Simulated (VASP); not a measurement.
# Co (P6_3/mmc) in VASP: notebook

The runs below take Co through single point, with PBE.

All numbers are computed with VASP 6.6.1; they aren't measurements. Logs are shortened: lines on timing, memory, paths and dates and some standing lists are left out, and cuts for length are marked.

### 1 The cell of the first run

The structure is hexagonal, space group P6_3/mmc (No. 194). The conventional cell has a = 2.494 Å, b = 2.494 Å, c = 4.030 Å, α = 90.00°, β = 90.00°, γ = 120.00°. Within 3.3 Å of Co (site symmetry -6m2) lie 12 Co at 2.48 to 2.49 Å.

### 2 Single point, PBE

File INCAR:

```
ALGO = Normal
EDIFF = 1E-6
ENCUT = 520
GGA = PE
ISIF = 2
ISMEAR = 0
LASPH = T
LCHARG = F
LREAL = F
LWAVE = F
NBANDS = 16
NELM = 100
PREC = Accurate
SIGMA = 0.05
```

File KPOINTS:

```
k-points
0
Gamma
  20 20 12
```

File POSCAR:

```
Co
1.0
    2.4937131652      0.0000000000      0.0000000000
   -1.2468565826      2.1596189508      0.0000000000
    0.0000000000      0.0000000000      4.0300901819
Co
2
Direct
    0.3333333333      0.6666666667      0.2500000000
    0.6666666667      0.3333333333      0.7500000000
```

Potentials or basis: VASP PAW PBE potentials, release 64 (Co).

Command:

```bash
> cat potpaw_PBE.64/Co/POTCAR > POTCAR
> mpirun -np 1 vasp_std > vasp.out
```

OUTCAR:

```text
EDIFF = 1E-6
   ENCUT = 520
   GGA = PE
   ISIF = 2
   ISMEAR = 0
   LASPH = T
   LREAL = F
   NELM = 100
   PREC = Accurate

 ion  position               nearest neighbor table
   1  0.333  0.667  0.250-   2 2.48   2 2.48   2 2.48   2 2.48   2 2.48   2 2.48
   2  0.667  0.333  0.750-   1 2.48   1 2.48   1 2.48   1 2.48   1 2.48   1 2.48

  LATTYP: Found a hexagonal cell.
 ALAT       =     2.4937131652
 C/A-ratio  =     1.6161001346

  Lattice vectors:

 A1 = (   2.4937131652,   0.0000000000,   0.0000000000)
 A2 = (  -1.2468565826,   2.1596189508,   0.0000000000)
 A3 = (   0.0000000000,   0.0000000000,   4.0300901819)

Analysis of symmetry for initial positions (statically):
=====================================================================
 Subroutine PRICEL returns:
 Original cell was already a primitive cell.

 Routine SETGRP: Setting up the symmetry group for a
 hexagonal supercell.

 Subroutine GETGRP returns: Found 24 space group operations
 (whereof 12 operations were pure point group operations)
 out of a pool of 24 trial point group operations.

The static configuration has the point symmetry D_3d.
 The point group associated with its full space group is D_6h.

Analysis of symmetry for dynamics (positions and initial velocities):
=====================================================================
 Subroutine PRICEL returns:
 Original cell was already a primitive cell.

 Routine SETGRP: Setting up the symmetry group for a
 hexagonal supercell.

 Subroutine GETGRP returns: Found 24 space group operations
 (whereof 12 operations were pure point group operations)
 out of a pool of 24 trial point group operations.

The dynamic configuration has the point symmetry D_3d.
 The point group associated with its full space group is D_6h.

 Subroutine INISYM returns: Found 24 space group operations
 (whereof 12 operations are pure point group operations),
 and found     1 'primitive' translations

----------------------------------------------------------------------------------------

                                     Primitive cell

  volume of cell :      21.7039

  direct lattice vectors                    reciprocal lattice vectors
     2.493713165  0.000000000  0.000000000     0.401008429  0.231522325  0.000000000
    -1.246856583  2.159618951  0.000000000     0.000000000  0.463044649  0.000000000
     0.000000000  0.000000000  4.030090182     0.000000000  0.000000000  0.248133405

  length of vectors
     2.493713165  2.493713165  4.030090182     0.463044649  0.463044649  0.248133405

  position of ions in fractional coordinates (direct lattice)
     0.333333333  0.666666667  0.250000000
     0.666666667  0.333333333  0.750000000

  ion indices of the primitive-cell ions
   primitive index   ion index
                 1           1
                 2           2

----------------------------------------------------------------------------------------

 KPOINTS: k-points

Automatic generation of k-mesh.
 Grid dimensions read from file:
 generate k-points for:   20   20   12

 Generating k-lattice:

  Cartesian coordinates                     Fractional coordinates (reciprocal lattice)
     0.020050421  0.011576116  0.000000000     0.050000000 -0.000000000  0.000000000
     0.000000000  0.023152232  0.000000000     0.000000000  0.050000000  0.000000000
     0.000000000  0.000000000  0.020677784     0.000000000  0.000000000  0.083333333

  Length of vectors
     0.023152232  0.023152232  0.020677784

  Shift w.r.t. Gamma in fractional coordinates (k-lattice)
     0.000000000  0.000000000  0.000000000

 Subroutine IBZKPT returns following result:
 ===========================================

 Found    308 irreducible k-points:

 Following reciprocal coordinates:
            Coordinates               Weight
  0.000000  0.000000  0.000000      1.000000
  0.050000 -0.000000  0.000000      6.000000
  0.100000 -0.000000  0.000000      6.000000
  0.150000  0.000000  0.000000      6.000000
  0.200000 -0.000000  0.000000      6.000000
  0.250000  0.000000  0.000000      6.000000
[... 16 lines left out ...]
  0.200000  0.100000  0.000000     12.000000
  0.250000  0.100000  0.000000     12.000000
 [... further k-points ...]
   k-points           NKPTS =    308   k-points in BZ     NKDIM =    308   number of bands    NBANDS=     16
   number of dos      NEDOS =    301   number of ions     NIONS =      2
   total plane-waves  NPLWV =  12000
   dimension x,y,z NGX =    20 NGY =   20 NGZ =   30
   dimension x,y,z NGXF=    40 NGYF=   40 NGZF=   60
   ions per type =               2
   NGX,Y,Z   is equivalent  to a cutoff of  13.33, 13.33, 12.38 a.u.
   NGXF,Y,Z  is equivalent  to a cutoff of  26.67, 26.67, 24.75 a.u.
 SYSTEM =  unknown system
   PREC   = accura    normal or accurate (medium, high low for compatibility)
   ISTART =      0    job   : 0-new  1-cont  2-samecut
   ICHARG =      2    charge: 1-file 2-atom 10-const
   ISPIN  =      1    spin polarized calculation?
   LNONCOLLINEAR =      F non collinear calculations
   LSORBIT =      F    spin-orbit coupling
   LASPH  =      T    aspherical Exc in radial PAW
   ENCUT  =  520.0 eV  38.22 Ry    6.18 a.u.   4.64  4.64  7.49*2*pi/ulx,y,z
   NELM   =    100;   NELMIN=  2; NELMDL= -5     # of ELM steps
   EDIFF  = 0.1E-05   stopping-criterion for ELM
   LREAL  =      F    real-space projection
   EDIFFG = 0.1E-04   stopping-criterion for IOM
   NSW    =      0    number of steps for IOM
   IBRION =     -1    ionic relax: 0-MD 1-quasi-New 2-CG
   NFREE  =      0    steps in history (QN), initial steepest desc. (CG)
   ISIF   =      2    stress and relaxation
   ISYM   =      2    0-nonsym 1-usesym 2-fastsym
   POTIM  = 0.5000    time-step for ionic-motion
   TEBEG  =    0.0;   TEEND  =   0.0 temperature during run
   PSTRESS=    0.0 pullay stress
   NELECT =      18.0000    total number of electrons
   NUPDOWN=      -1.0000    fix difference up-down
   EMIN   =  10.00;   EMAX   =-10.00  energy-range for DOS
   EFERMI =   0.00;   METHOD = LEGACY
   ISMEAR =     0;   SIGMA  =   0.05  broadening in eV -4-tet -1-fermi 0-gaus
   EFERMI_NEDOS =   21; number of points for ismear=-14 and -15
   IALGO  =     38    algorithm
   IMIX   =      4    mixing-type and parameters
     AMIX     =   0.40;   BMIX     =  1.00
[... 40 lines left out ...]
      3       8.3552      2.00000
      4       8.3977      2.00000
      5       8.3977      2.00000
      6       8.7325      2.00000
[... 8 lines left out ...]
     15      34.9172      0.00000
     16      34.9180      0.00000

 k-point     2 :       0.0500   -0.0000    0.0000
  band No.  band energies     occupation
      1       1.4210      2.00000
      2       5.6085      2.00000
      3       8.2402      2.00000
      4       8.4405      2.00000
      5       8.4985      2.00000
      6       8.7094      2.00000
[... 8 lines left out ...]
     15      33.3746      0.00000
     16      33.7939      0.00000

 k-point     3 :       0.1000   -0.0000    0.0000
  band No.  band energies     occupation
      1       1.6822      2.00000
      2       5.7696      2.00000
      3       8.0790      2.00000
      4       8.5664      2.00000
      5       8.5915      2.00000
      6       8.6796      2.00000
[... 8 lines left out ...]
     15      32.2869      0.00000
     16      32.4778      0.00000

 k-point     4 :       0.1500    0.0000    0.0000
  band No.  band energies     occupation
      1       2.1073      2.00000
      2       6.0062      2.00000
      3       7.8957      2.00000
      4       8.1642      2.00000
      5       8.5189      2.00000
      6       8.7674      2.00000
[... 8 lines left out ...]
     15      30.8437      0.00000
     16      31.9408      0.00000

 k-point     5 :       0.2000   -0.0000    0.0000
  band No.  band energies     occupation
      1       2.6785      2.00000
      2       6.2594      2.00000
      3       7.6789      2.00000
      4       7.7220      2.00000
      5       8.4203      2.00000
      6       8.7404      2.00000
[... 8 lines left out ...]
     15      29.5051      0.00000
     16      31.3883      0.00000

 k-point     6 :       0.2500    0.0000    0.0000
  band No.  band energies     occupation
      1       3.3650      2.00000
      2       6.4353      2.00000
      3       7.2671      2.00000
      4       7.6110      2.00000
      5       8.3653      2.00000
      6       8.6061      2.00000
[... 8 lines left out ...]
     15      28.2941      0.00000
     16      30.3176      0.00000

 k-point     7 :       0.3000    0.0000    0.0000
  band No.  band energies     occupation
      1       4.1140      2.00000
      2       6.4596      2.00000
      3       6.9318      2.00000
      4       7.5952      2.00000
      5       8.4011      2.00000
      6       8.4802      2.00000
[... 8 lines left out ...]
     15      27.2345      0.00000
     16      28.4671      0.00000

 k-point     8 :       0.3500   -0.0000    0.0000
  band No.  band energies     occupation
      1       4.8378      2.00000
      2       6.3710      2.00000
      3       6.6730      2.00000
      4       7.6571      2.00000
      5       8.3724      2.00000
      6       8.5181      2.00000
[... 8 lines left out ...]
     15      26.3559      0.00000
     16      26.7384      0.00000

 k-point     9 :       0.4000   -0.0000    0.0000
  band No.  band energies     occupation
      1       5.4182      2.00000
      2       6.2493      2.00000
      3       6.4894      2.00000
      4       7.7976      2.00000
      5       8.2901      2.00000
      6       8.4717      2.00000
[... 8 lines left out ...]
     15      25.1585      0.00000
     16      25.6916      0.00000
[... 172 lines left out ...]
 k-point    19 :       0.4000    0.0500    0.0000
  band No.  band energies     occupation
      1       5.6739      2.00000
      2       6.2237      2.00000
      3       6.4343      2.00000
      4       7.8354      2.00000
      5       8.2324      2.00000
      6       8.4450      2.00000
[... 8 lines left out ...]
     15      24.4915      0.00000
     16      24.6811      0.00000

 k-point    20 :       0.4500    0.0500    0.0000
  band No.  band energies     occupation
      1       5.9269      2.00000
      2       6.1193      2.00000
      3       6.3633      2.00000
      4       7.9813      2.00000
      5       8.2083      2.00000
      6       8.3991      2.00000
[... 8 lines left out ...]
     15      23.4050      0.00000
     16      24.2149      0.00000

 k-point    21 :       0.1000    0.1000    0.0000
  band No.  band energies     occupation
      1       2.3572      2.00000
      2       6.1393      2.00000
      3       7.7802      2.00000
      4       7.9548      2.00000
      5       8.5072      2.00000
      6       8.6926      2.00000
[... 8 lines left out ...]
     15      27.9501      0.00000
     16      34.0208      0.00000

 k-point    22 :       0.1500    0.1000    0.0000
  band No.  band energies     occupation
      1       2.9191      2.00000
      2       6.3840      2.00000
      3       7.5559      2.00000
      4       7.5912      2.00000
      5       8.4305      2.00000
      6       8.5400      2.00000
[... 8 lines left out ...]
     15      26.6625      0.00000
     16      32.2779      0.00000

 k-point    23 :       0.2000    0.1000    0.0000
  band No.  band energies     occupation
      1       3.5948      2.00000
      2       6.5670      2.00000
      3       7.2026      2.00000
      4       7.4467      2.00000
      5       8.3906      2.00000
      6       8.4054      2.00000
[... 8 lines left out ...]
     15      25.6919      0.00000
     16      30.4287      0.00000

 k-point    24 :       0.2500    0.1000    0.0000
  band No.  band energies     occupation
      1       4.3324      2.00000
      2       6.5964      2.00000
      3       6.9087      2.00000
      4       7.4101      2.00000
      5       8.2964      2.00000
      6       8.4291      2.00000
[... 8 lines left out ...]
     15      24.8404      0.00000
     16      28.6246      0.00000

 [... further k-points ...]

------------------------ aborting loop because EDIFF is reached ----------------------------------------

  FORCE on cell =-STRESS in cart. coord.  units (eV):
  Direction    XX          YY          ZZ          XY          YZ          ZX
  --------------------------------------------------------------------------------------
  -------------------------------------------------------------------------------------
  Total       -1.5665347     -1.5665347     -1.6667162      0.0000000     -0.0000000      0.0000000
  in kB     -115.6410967   -115.6410967   -123.0364653      0.0000000     -0.0000000      0.0000000
  external PRESSURE =    -118.1062196 kB  Pullay stress =       0.0000000 kB

 VOLUME and BASIS-vectors are now :
 -----------------------------------------------------------------------------
  energy-cutoff  :      520.00
  volume of cell :       21.70
      direct lattice vectors                 reciprocal lattice vectors
     2.493713165  0.000000000  0.000000000     0.401008429  0.231522325  0.000000000
    -1.246856583  2.159618951  0.000000000     0.000000000  0.463044649  0.000000000
     0.000000000  0.000000000  4.030090182     0.000000000  0.000000000  0.248133405

 POSITION                                       TOTAL-FORCE (eV/Angst)
 -----------------------------------------------------------------------------------
     -0.00000      1.43975      1.00752         0.000000      0.000000      0.000000
      1.24686      0.71987      3.02257        -0.000000      0.000000      0.000000
 -----------------------------------------------------------------------------------
    total drift:                               -0.000000      0.000000     -0.000000

  FREE ENERGIE OF THE ION-ELECTRON SYSTEM (eV)
  ---------------------------------------------------
  free  energy   TOTEN  =       -13.5981119159 eV

  energy  without entropy=      -13.5910115527  energy(sigma->0) =      -13.59456173
```

Wall time 64 s (1 thread of Intel Xeon 8259CL, shared host); peak memory 0.21 GiB.

What came out:

```
Free energy            : -13.5981 eV
Pressure               : -11.8 GPa
Band gap on the k mesh : zero (bands 9 and 10 overlap by 1.42 eV)
```

Levels at points of the mesh, in eV from the Fermi level:
| k point | band 7 | band 8 | band 9 | band 10 | band 11 | band 12 |
| --- | --- | --- | --- | --- | --- | --- |
| (0.00, 0.00, 0.00) | -1.42 | -1.07 | -1.07 | -0.02 | 0.08 | 0.08 |
| (0.50, 0.00, 0.00) | -1.39 | 0.23 | 0.32 | 0.39 | 1.88 | 3.81 |
| (0.00, 0.00, 0.50) | -1.83 | -1.83 | -0.24 | -0.24 | -0.24 | -0.24 |
| (0.50, 0.00, 0.50) | -0.33 | -0.33 | 0.32 | 0.32 | 1.87 | 1.87 |

Caveat: the cell stands under tension; the run has no spin polarisation. Spin polarisation is off, so any magnetic state and its effect on volume and gap are missing.

### 3 Single point, PBE, collinear spin, ferromagnetic start

File INCAR:

```
ALGO = Normal
EDIFF = 1E-6
ENCUT = 520
GGA = PE
ISIF = 2
ISMEAR = 0
ISPIN = 2
LASPH = T
LCHARG = F
LMAXMIX = 4
LORBIT = 11
LREAL = F
LWAVE = F
MAGMOM = 1.5 1.5
NBANDS = 20
NELM = 150
PREC = Accurate
SIGMA = 0.05
```

KPOINTS is that of step 2.

POSCAR is that of step 2.

Potentials or basis: VASP PAW PBE potentials, release 64 (Co).

Command:

```bash
> cat potpaw_PBE.64/Co/POTCAR > POTCAR
> mpirun -np 1 vasp_std > vasp.out
```

Run time: 3 min. Hardware: 1 thread of Intel Xeon 8259CL, shared host; peak memory 0.29 GiB.

It converged, with:

* Free energy: -14.0730 eV
* Pressure: -0.8 GPa
* Net moment: 3.19 μB per cell
* Site moments: Co +1.62 μB
* Valence electrons inside the program's atomic spheres: Co 8.27

Stress tensor (GPa, compression positive):
```
-0.71  0.00  0.00
 0.00 -0.71  0.00
 0.00  0.00 -0.89
```

Levels at points of the mesh, in eV from the Fermi level:
Spin up:
```tsv
k point	band 7	band 8	band 9	band 10	band 11	band 12	band 13	band 14	band 15	band 16
(0.00, 0.00, 0.00)	-2.26	-1.92	-1.92	-0.82	-0.82	-0.06	6.37	21.97	24.53	24.53
(0.50, 0.00, 0.00)	-2.17	-0.69	-0.59	-0.54	1.31	3.32	9.70	10.35	12.75	13.97
(0.00, 0.00, 0.50)	-2.64	-2.64	-1.13	-1.13	-1.13	-1.13	15.05	15.05	22.70	22.70
(0.50, 0.00, 0.50)	-1.05	-1.05	-0.60	-0.60	1.61	1.61	7.27	7.27	18.34	18.34
```
Spin down:
| k point | band 3 | band 4 | band 5 | band 6 | band 7 | band 8 | band 9 | band 10 | band 11 | band 12 |
| --- | --- | --- | --- | --- | --- | --- | --- | --- | --- | --- |
| (0.00, 0.00, 0.00) | -0.97 | -0.95 | -0.95 | -0.58 | -0.58 | -0.17 | -0.17 | -0.13 | 1.05 | 1.05 |
| (0.50, 0.00, 0.00) | -3.23 | -1.85 | -1.11 | -1.02 | -0.61 | 1.18 | 1.31 | 1.35 | 2.54 | 4.29 |
| (0.00, 0.00, 0.50) | -1.52 | -1.52 | -1.02 | -1.02 | -1.02 | -1.02 | 0.72 | 0.72 | 0.72 | 0.72 |
| (0.50, 0.00, 0.50) | -2.36 | -2.36 | -0.05 | -0.05 | 0.25 | 0.25 | 1.28 | 1.28 | 2.21 | 2.21 |

### 4 Single point, PBE, collinear spin, antiferromagnetic start

File INCAR:

```
ALGO     = Fast           # electronic algorithm
EDIFF    = 1E-6           # SCF threshold, eV
ENCUT    = 520            # plane-wave cutoff, eV
GGA      = PE             # functional
ISIF     = 2              # what is computed and relaxed
ISMEAR   = 0              # smearing method
ISPIN    = 2              # spin polarisation
LASPH    = T              # aspherical terms in the spheres
LCHARG   = F              # write CHGCAR
LMAXMIX  = 4              # l up to which the mixer works
LORBIT   = 11             # projections on sites
LREAL    = F              # projectors in reciprocal space
LWAVE    = F              # write WAVECAR
MAGMOM   = 1.5 -1.5       # initial moments
NBANDS   = 20             # bands
NELM     = 150            # most SCF steps
PREC     = Accurate       # precision mode
SIGMA    = 0.05           # smearing width, eV
```

KPOINTS is that of step 3.

POSCAR is that of step 3.

Command:

```bash
> cat potpaw_PBE.64/Co/POTCAR > POTCAR
> mpirun -np 1 vasp_std > vasp.out
```

Run time: 3.2 min. Hardware: 1 thread of Intel Xeon 8259CL, shared host; peak memory 0.29 GiB.

It converged, with:

* Free energy: -13.6126 eV
* Pressure: -7.3 GPa
* Band gap on the k mesh: zero (filled and empty bands overlap)
* Net moment: 0.00 μB per cell
* Site moments: Co +0.93, -0.93 μB
* Valence electrons inside the program's atomic spheres: Co 8.27

Stress tensor (GPa, compression positive):
```
-7.40  0.00  0.00
 0.00 -7.40  0.00
 0.00  0.00 -7.10
```

Levels at points of the mesh, in eV from the Fermi level:
Spin up:
| k point | band 7 | band 8 | band 9 | band 10 | band 11 | band 12 |
| --- | --- | --- | --- | --- | --- | --- |
| (0.00, 0.00, 0.00) | -1.32 | -1.11 | -1.11 | -0.11 | 0.22 | 0.22 |
| (0.50, 0.00, 0.00) | -1.38 | -0.23 | 0.37 | 0.84 | 1.81 | 3.79 |
| (0.00, 0.00, 0.50) | -1.68 | -1.68 | -0.50 | -0.50 | 0.11 | 0.11 |
| (0.50, 0.00, 0.50) | -0.56 | -0.17 | -0.16 | 0.84 | 1.80 | 1.83 |
Spin down:
| k point | band 5 | band 6 | band 7 | band 8 | band 9 | band 10 | band 11 | band 12 | band 13 | band 14 |
| --- | --- | --- | --- | --- | --- | --- | --- | --- | --- | --- |
| (0.00, 0.00, 0.00) | -1.85 | -1.32 | -1.32 | -1.11 | -1.11 | -0.11 | 0.22 | 0.22 | 6.83 | 21.85 |
| (0.50, 0.00, 0.00) | -2.11 | -1.76 | -1.38 | -0.23 | 0.37 | 0.84 | 1.81 | 3.79 | 9.85 | 10.54 |
| (0.00, 0.00, 0.50) | -2.21 | -1.95 | -1.68 | -1.68 | -0.50 | -0.50 | 0.11 | 0.11 | 15.16 | 15.29 |
| (0.50, 0.00, 0.50) | -1.49 | -0.59 | -0.56 | -0.17 | -0.16 | 0.84 | 1.80 | 1.83 | 7.60 | 7.76 |

Caveat: the cell stands under tension; the antiferromagnetic order is the one typed at the start, and another may lie lower.

### 5 Overview

| spin | gap on the mesh (eV) | pressure (GPa) | moment (μB) |
| --- | --- | --- | --- |
| off | none | -11.8 | - |
| collinear, ferromagnetic start | none | -0.8 | 3.19 |
| collinear, antiferromagnetic start | none | -7.3 | 0.00 |

Alike in all rows: task single point; level PBE; potentials or basis VASP PAW PBE potentials, release 64 (Co); cell as given; k mesh 20 × 20 × 12; cutoff (eV) 520; smearing gaussian 0.05 eV.

Caveats: the cell stands under tension (at least some runs); the antiferromagnetic order is the one typed at the start, and another may lie lower (at least some runs).

Total energies depend on the potentials used, so only differences within one code and one set of settings carry meaning.
